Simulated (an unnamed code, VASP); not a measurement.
## BeCd2Se3: VASP beside the unnamed code

```
Be Cd Se
1.0
     4.48292    0.00000    0.00000
     0.00000    4.48292    0.00000
     0.00000    0.00000    6.66454
Be Cd Se
1 2 3
Direct
  0.00000 0.00000 0.63161
  0.50000 0.50000 0.03074
  0.50000 0.50000 0.44679
  0.00000 0.00000 0.30326
  0.50000 0.00000 0.76620
  0.00000 0.50000 0.76620
```

Alike in both runs: functional PBE; k mesh 4 × 4 × 4; occupations gaussian, width 0.1 eV; no spin polarisation.

The unnamed code relaxed the structure, and its values are those at the end. VASP's run is a single point on that final structure, the one shown.

```csv
,VASP,unnamed code
version,VASP 6.6.1,unnamed code
potentials or method,"VASP PAW PBE potentials, release 64 (Be, Cd, Se)","scalar-relativistic, plane waves, PAW"
plane-wave cutoff (eV),520,420
valence electrons in the cell,44,90
```

The unnamed code gave:

- gap on the k mesh at the Fermi level (eV): none
- pressure (GPa): 0.1
- rms of the force components (eV/Å): 0.009

Task: Which values does VASP return?

Result: gap on the k mesh at the Fermi level (eV): none; pressure (GPa): 0.3; rms of the force components (eV/Å): 0.012.

A gap of «none» marks a metal or a gap that the smearing closes. VASP's potentials hold 44 valence electrons a cell and the unnamed code's 90, so a difference there can come from the potentials and not from the codes.

How long it took:

|  | VASP | unnamed code |
| --- | --- | --- |
| wall time | not given | 72 s |
| run on | 1 core | 1 thread |
| processor | Intel Xeon Platinum 8259CL (Skylake/Cascade Lake) | Intel Xeon 6975P-C (Granite Rapids) |
| launch command | `mpirun -np 1 vasp_std > vasp.out` | `dft run input.yaml --threads 1 --pin off --max-ram 2560MiB --backend cpu --events-out ev --progress --plain --runs-dir out` |

Each time is that of a single run on a host shared with other jobs, which can slow it. The unnamed code's time covers its whole relaxation, of 11 steps. The unnamed code was a development build. These times show the scale of the cost.
